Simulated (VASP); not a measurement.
# Si (Fd-3m) in VASP: a series of runs

Runs on Si. Level: LDA. Tasks: single point.

Everything below comes from runs of VASP 6.6.1. Logs are shortened: lines on timing, memory, paths and dates and some standing lists are left out, and cuts for length are marked.

## 1. The cell of the first run

Symmetry: Fd-3m, No. 227, cubic system. The conventional cell has a = 5.402 Å, b = 5.402 Å, c = 5.402 Å, α = 90.00°, β = 90.00°, γ = 90.00°. Within 3.1 Å of Si (site symmetry -43m) lie 4 Si at 2.34 Å.

## 2. Single point, LDA

Input file INCAR:

```
PREC = Accurate ; ENCUT = 500
EDIFF = 1E-6 ; ISMEAR = 0
SIGMA = 0.02 ; LREAL = F
LASPH = T ; NELM = 120
ALGO = Normal ; ISIF = 2
LWAVE = F ; LCHARG = F
NBANDS = 11 ; GGA_COMPAT = F
```

Input file KPOINTS:

```
regular mesh
0
Gamma
  8 8 8
```

Input file POSCAR:

```
Si
1.0
    0.0000000000      2.7009713451      2.7009713451
    2.7009713451      0.0000000000      2.7009713451
    2.7009713451      2.7009713451      0.0000000000
Si
2
Direct
    0.0000000000      0.0000000000      0.0000000000
    0.2500000000      0.2500000000      0.2500000000
```

Potentials or basis: VASP PAW LDA potentials, release 64 (Si).

The run is started by

```console
$ cat potpaw_LDA.64/Si/POTCAR > POTCAR
$ mpirun -np 1 vasp_std > vasp.out
```

OUTCAR:

```text
PREC = Accurate
   ENCUT = 500
   EDIFF = 1E-6
   ISMEAR = 0
   LREAL = F
   LASPH = T
   NELM = 120
   ISIF = 2

 ion  position               nearest neighbor table
   1  0.000  0.000  0.000-   2 2.34   2 2.34   2 2.34   2 2.34
   2  0.250  0.250  0.250-   1 2.34   1 2.34   1 2.34   1 2.34

  LATTYP: Found a face centered cubic cell.
 ALAT       =     5.4019426902

  Lattice vectors:

 A1 = (   0.0000000000,   2.7009713451,   2.7009713451)
 A2 = (   2.7009713451,   0.0000000000,   2.7009713451)
 A3 = (   2.7009713451,   2.7009713451,   0.0000000000)

Analysis of symmetry for initial positions (statically):
=====================================================================
 Subroutine PRICEL returns:
 Original cell was already a primitive cell.

 Routine SETGRP: Setting up the symmetry group for a
 face centered cubic supercell.

 Subroutine GETGRP returns: Found 48 space group operations
 (whereof 24 operations were pure point group operations)
 out of a pool of 48 trial point group operations.

The static configuration has the point symmetry T_d .
 The point group associated with its full space group is O_h .

Analysis of symmetry for dynamics (positions and initial velocities):
=====================================================================
 Subroutine PRICEL returns:
 Original cell was already a primitive cell.

 Routine SETGRP: Setting up the symmetry group for a
 face centered cubic supercell.

 Subroutine GETGRP returns: Found 48 space group operations
 (whereof 24 operations were pure point group operations)
 out of a pool of 48 trial point group operations.

The dynamic configuration has the point symmetry T_d .
 The point group associated with its full space group is O_h .

 Subroutine INISYM returns: Found 48 space group operations
 (whereof 24 operations are pure point group operations),
 and found     1 'primitive' translations

----------------------------------------------------------------------------------------

                                     Primitive cell

  volume of cell :      39.4085

  direct lattice vectors                    reciprocal lattice vectors
     0.000000000  2.700971345  2.700971345    -0.185118587  0.185118587  0.185118587
     2.700971345  0.000000000  2.700971345     0.185118587 -0.185118587  0.185118587
     2.700971345  2.700971345  0.000000000     0.185118587  0.185118587 -0.185118587

  length of vectors
     3.819750308  3.819750308  3.819750308     0.320634799  0.320634799  0.320634799

  position of ions in fractional coordinates (direct lattice)
     0.000000000  0.000000000  0.000000000
     0.250000000  0.250000000  0.250000000

  ion indices of the primitive-cell ions
   primitive index   ion index
                 1           1
                 2           2

----------------------------------------------------------------------------------------

 KPOINTS: regular mesh

Automatic generation of k-mesh.
 Grid dimensions read from file:
 generate k-points for:    8    8    8

 Generating k-lattice:

  Cartesian coordinates                     Fractional coordinates (reciprocal lattice)
    -0.023139823  0.023139823  0.023139823     0.125000000  0.000000000  0.000000000
     0.023139823 -0.023139823  0.023139823     0.000000000  0.125000000  0.000000000
     0.023139823  0.023139823 -0.023139823     0.000000000  0.000000000  0.125000000

  Length of vectors
     0.040079350  0.040079350  0.040079350

  Shift w.r.t. Gamma in fractional coordinates (k-lattice)
     0.000000000  0.000000000  0.000000000

 Subroutine IBZKPT returns following result:
 ===========================================

 Found     29 irreducible k-points:

 Following reciprocal coordinates:
            Coordinates               Weight
  0.000000  0.000000  0.000000      1.000000
  0.125000  0.000000  0.000000      8.000000
  0.250000  0.000000  0.000000      8.000000
  0.375000  0.000000  0.000000      8.000000
  0.500000  0.000000  0.000000      4.000000
  0.125000  0.125000  0.000000      6.000000
[... 16 lines left out ...]
  0.500000  0.250000  0.125000     48.000000
 -0.375000  0.250000  0.125000     24.000000
 [... further k-points ...]
   k-points           NKPTS =     29   k-points in BZ     NKDIM =     29   number of bands    NBANDS=     11
   number of dos      NEDOS =    301   number of ions     NIONS =      2
   total plane-waves  NPLWV =  21952
   dimension x,y,z NGX =    28 NGY =   28 NGZ =   28
   dimension x,y,z NGXF=    56 NGYF=   56 NGZF=   56
   ions per type =               2
   NGX,Y,Z   is equivalent  to a cutoff of  12.19, 12.19, 12.19 a.u.
   NGXF,Y,Z  is equivalent  to a cutoff of  24.37, 24.37, 24.37 a.u.
 SYSTEM =  unknown system
   PREC   = accura    normal or accurate (medium, high low for compatibility)
   ISTART =      0    job   : 0-new  1-cont  2-samecut
   ICHARG =      2    charge: 1-file 2-atom 10-const
   ISPIN  =      1    spin polarized calculation?
   LNONCOLLINEAR =      F non collinear calculations
   LSORBIT =      F    spin-orbit coupling
   LASPH  =      T    aspherical Exc in radial PAW
   ENCUT  =  500.0 eV  36.75 Ry    6.06 a.u.   6.96  6.96  6.96*2*pi/ulx,y,z
   NELM   =    120;   NELMIN=  2; NELMDL= -5     # of ELM steps
   EDIFF  = 0.1E-05   stopping-criterion for ELM
   LREAL  =      F    real-space projection
   EDIFFG = 0.1E-04   stopping-criterion for IOM
   NSW    =      0    number of steps for IOM
   IBRION =     -1    ionic relax: 0-MD 1-quasi-New 2-CG
   NFREE  =      0    steps in history (QN), initial steepest desc. (CG)
   ISIF   =      2    stress and relaxation
   ISYM   =      2    0-nonsym 1-usesym 2-fastsym
   POTIM  = 0.5000    time-step for ionic-motion
   TEBEG  =    0.0;   TEEND  =   0.0 temperature during run
   PSTRESS=    0.0 pullay stress
   NELECT =       8.0000    total number of electrons
   NUPDOWN=      -1.0000    fix difference up-down
   EMIN   =  10.00;   EMAX   =-10.00  energy-range for DOS
   EFERMI =   0.00;   METHOD = LEGACY
   ISMEAR =     0;   SIGMA  =   0.02  broadening in eV -4-tet -1-fermi 0-gaus
   EFERMI_NEDOS =   21; number of points for ismear=-14 and -15
   IALGO  =     38    algorithm
   IMIX   =      4    mixing-type and parameters
     AMIX     =   0.40;   BMIX     =  1.00
     AMIX_MAG =   1.60;   BMIX_MAG =  1.00
  volume/ion in A,a.u.               =      19.70       132.97
  Fermi-wavevector in a.u.,A,eV,Ry     =   0.962147  1.818195 12.595284  0.925727
  Thomas-Fermi vector in A             =   2.091581
   LORBIT       =      0    0 simple, 1 ext, 2 COOP (PROOUT), +10 PAW based schemes
   GGA     = CA    functional components
   LHFCALC =     F    Hartree Fock is set to
   AEXX    =    0.0000 exact exchange contribution
   IVDW    =     0    specifies the selected vdW correction
   LEPSILON=     F    determine dielectric tensor
   LRPA    =     F    only Hartree local field effects (RPA)
 non-spin polarized calculation
 Gauss-broadening in eV      SIGMA  =   0.02
  energy-cutoff  :      500.00
  volume of cell :       39.41
 maximum number of plane-waves:      1012
   NGX = 13   NGY = 13   NGZ = 13

 number of electron       8.0000001 magnetization

 Free energy of the ion-electron system (eV)
  ---------------------------------------------------
  ext. energy  EPLUGINS =         0.00000000
  ---------------------------------------------------
  free energy    TOTEN  =       -11.91552722 eV

  energy without entropy =      -11.91552722  energy(sigma->0) =      -11.91552722

 E-fermi :   6.0815     XC(G=0):  -9.6652

 val. band max:        5.9350696839   @ k =   0.0000   0.0000   0.0000
 cond. band min:       6.4244024421   @ k =   0.3750   0.3750   0.0000
 fundamental gap:      0.4893327582
 Fermi energy:         6.0815391059

 k-point     1 :       0.0000    0.0000    0.0000
  band No.  band energies     occupation
      1      -6.1320      2.00000
      2       5.9351      2.00000
      3       5.9351      2.00000
      4       5.9351      2.00000
      5       8.4652      0.00000
      6       8.4652      0.00000
      7       8.4652      0.00000
      8       9.3273      0.00000
      9      13.6702      0.00000
     10      13.6702      0.00000
     11      13.6793      0.00000

 k-point     2 :       0.1250    0.0000    0.0000
  band No.  band energies     occupation
      1      -5.9250      2.00000
      2       4.3178      2.00000
      3       5.6409      2.00000
      4       5.6409      2.00000
      5       8.4029      0.00000
      6       8.8958      0.00000
      7       8.8958      0.00000
      8      10.6585      0.00000
      9      13.1591      0.00000
     10      13.1591      0.00000
     11      14.4933      0.00000

 k-point     3 :       0.2500    0.0000    0.0000
  band No.  band energies     occupation
      1      -5.3204      2.00000
      2       1.9629      2.00000
      3       5.1657      2.00000
      4       5.1657      2.00000
      5       7.9184      0.00000
      6       9.4101      0.00000
      7       9.4101      0.00000
      8      12.8300      0.00000
      9      13.1037      0.00000
     10      13.1037      0.00000
     11      14.7638      0.00000

 k-point     4 :       0.3750    0.0000    0.0000
  band No.  band energies     occupation
      1      -4.4099      2.00000
      2      -0.0854      2.00000
      3       4.8378      2.00000
      4       4.8378      2.00000
      5       7.5501      0.00000
      6       9.3376      0.00000
      7       9.3376      0.00000
      8      13.6475      0.00000
      9      14.5068      0.00000
     10      14.5068      0.00000
     11      15.5646      0.00000

 k-point     5 :       0.5000    0.0000    0.0000
  band No.  band energies     occupation
      1      -3.7530      2.00000
      2      -1.1307      2.00000
      3       4.7259      2.00000
      4       4.7259      2.00000
      5       7.4211      0.00000
      6       9.2194      0.00000
      7       9.2194      0.00000
      8      13.4718      0.00000
      9      16.4931      0.00000
     10      16.4931      0.00000
     11      17.2131      0.00000
[... 211 lines left out ...]
 k-point    21 :       0.5000    0.5000    0.0000
  band No.  band energies     occupation
      1      -1.9304      2.00000
      2      -1.9304      2.00000
      3       3.0401      2.00000
      4       3.0401      2.00000
      5       6.5079      0.00000
      6       6.5079      0.00000
      7      16.0491      0.00000
      8      16.0491      0.00000
      9      16.9072      0.00000
     10      16.9072      0.00000
     11      18.5136      0.00000

 k-point    22 :       0.3750    0.2500    0.1250
  band No.  band energies     occupation
      1      -4.7831      2.00000
      2       1.6241      2.00000
      3       3.1590      2.00000
      4       4.4842      2.00000
      5       8.3145      0.00000
      6       9.8058      0.00000
      7      10.0501      0.00000
      8      11.4202      0.00000
      9      13.7147      0.00000
     10      16.2147      0.00000
     11      16.9147      0.00000

 k-point    23 :       0.5000    0.2500    0.1250
  band No.  band energies     occupation
      1      -3.8787      2.00000
      2       0.0469      2.00000
      3       2.5459      2.00000
      4       3.9690      2.00000
      5       8.7416      0.00000
      6       9.4312      0.00000
      7      10.9000      0.00000
      8      11.8495      0.00000
      9      14.9446      0.00000
     10      15.6229      0.00000
     11      17.8700      0.00000

 k-point    24 :      -0.3750    0.2500    0.1250
  band No.  band energies     occupation
      1      -3.2085      2.00000
      2      -0.9220      2.00000
      3       2.4194      2.00000
      4       3.7332      2.00000
      5       8.9552      0.00000
      6       8.9746      0.00000
      7      11.8274      0.00000
      8      13.0035      0.00000
      9      13.3030      0.00000
     10      16.4683      0.00000
     11      17.6291      0.00000

 [... further k-points ...]

------------------------ aborting loop because EDIFF is reached ----------------------------------------

  FORCE on cell =-STRESS in cart. coord.  units (eV):
  Direction    XX          YY          ZZ          XY          YZ          ZX
  --------------------------------------------------------------------------------------
  -------------------------------------------------------------------------------------
  Total        0.0136255      0.0136255      0.0136255      0.0000000      0.0000000     -0.0000000
  in kB        0.5539542      0.5539542      0.5539542      0.0000000      0.0000000     -0.0000000
  external PRESSURE =       0.5539542 kB  Pullay stress =       0.0000000 kB

 VOLUME and BASIS-vectors are now :
 -----------------------------------------------------------------------------
  energy-cutoff  :      500.00
  volume of cell :       39.41
      direct lattice vectors                 reciprocal lattice vectors
     0.000000000  2.700971345  2.700971345    -0.185118587  0.185118587  0.185118587
     2.700971345  0.000000000  2.700971345     0.185118587 -0.185118587  0.185118587
     2.700971345  2.700971345  0.000000000     0.185118587  0.185118587 -0.185118587

 POSITION                                       TOTAL-FORCE (eV/Angst)
 -----------------------------------------------------------------------------------
      0.00000      0.00000      0.00000        -0.000000     -0.000000      0.000000
      1.35049      1.35049      1.35049         0.000000      0.000000     -0.000000
 -----------------------------------------------------------------------------------
    total drift:                                0.000000      0.000000     -0.000000

  FREE ENERGIE OF THE ION-ELECTRON SYSTEM (eV)
  ---------------------------------------------------
  free  energy   TOTEN  =       -11.9155272241 eV

  energy  without entropy=      -11.9155272241  energy(sigma->0) =      -11.91552722
```

It took 7.6 s on 1 thread of Intel Xeon 8481C, shared host; peak memory 0.13 GiB.

What came out:

* Free energy: -11.9155 eV
* Pressure: 0.1 GPa
* Band gap on the k mesh: 0.49 eV (least direct gap 2.53 eV)

Levels at points of the mesh, in eV from the valence-band top:
```csv
k point,band 2,band 3,band 4,band 5,band 6,band 7
"(0.00, 0.00, 0.00)",0.00,0.00,0.00,2.53,2.53,2.53
"(0.50, 0.00, 0.00)",-7.07,-1.21,-1.21,1.49,3.28,3.28
"(0.50, 0.50, 0.00)",-7.87,-2.90,-2.90,0.57,0.57,10.11
```

A k mesh can miss the band edges.

## 3. Single point, LDA

This run uses another cell than the first one, of 20.16 Å³/atom.

Input file INCAR:

```
ALGO = Normal
EDIFF = 1E-6
ENCUT = 500
GGA_COMPAT = F
ISIF = 2
ISMEAR = 0
LASPH = T
LCHARG = F
LREAL = F
LWAVE = F
NBANDS = 11
NELM = 120
PREC = Accurate
SIGMA = 0.1
```

Input file KPOINTS:

```
k-points
0
Gamma
  6 6 6
```

Input file POSCAR:

```
Si
1.0
    0.0000000000      2.7218511900      2.7218511900
    2.7218511900      0.0000000000      2.7218511900
    2.7218511900      2.7218511900      0.0000000000
Si
2
Direct
    0.0000000000      0.0000000000      0.0000000000
    0.2500000000      0.2500000000      0.2500000000
```

Potentials or basis: VASP PAW LDA potentials, release 64 (Si).

The run is started by

```console
$ cat potpaw_LDA.64/Si/POTCAR > POTCAR
$ mpirun -np 1 vasp_std > vasp.out
```

It took 6.7 s on 1 thread of Intel Xeon 8481C, shared host; peak memory 0.13 GiB.

Results (log left out):

```yaml
Free_energy: -11.8882 eV
Pressure: -2.0 GPa
Band_gap_on_the_k_mesh: 0.61 eV (least direct gap 2.52 eV)
```

Levels at points of the mesh, in eV from the valence-band top:
| k point | band 1 | band 2 | band 3 | band 4 | band 5 | band 6 | band 7 | band 8 |
| --- | --- | --- | --- | --- | --- | --- | --- | --- |
| (0.00, 0.00, 0.00) | -11.91 | 0.00 | 0.00 | 0.00 | 2.52 | 2.52 | 2.52 | 3.13 |
| (0.50, 0.00, 0.00) | -9.59 | -6.96 | -1.19 | -1.19 | 1.40 | 3.29 | 3.29 | 7.50 |
| (0.50, 0.50, 0.00) | -7.79 | -7.79 | -2.84 | -2.84 | 0.61 | 0.61 | 9.91 | 9.91 |

A k mesh can miss the band edges.
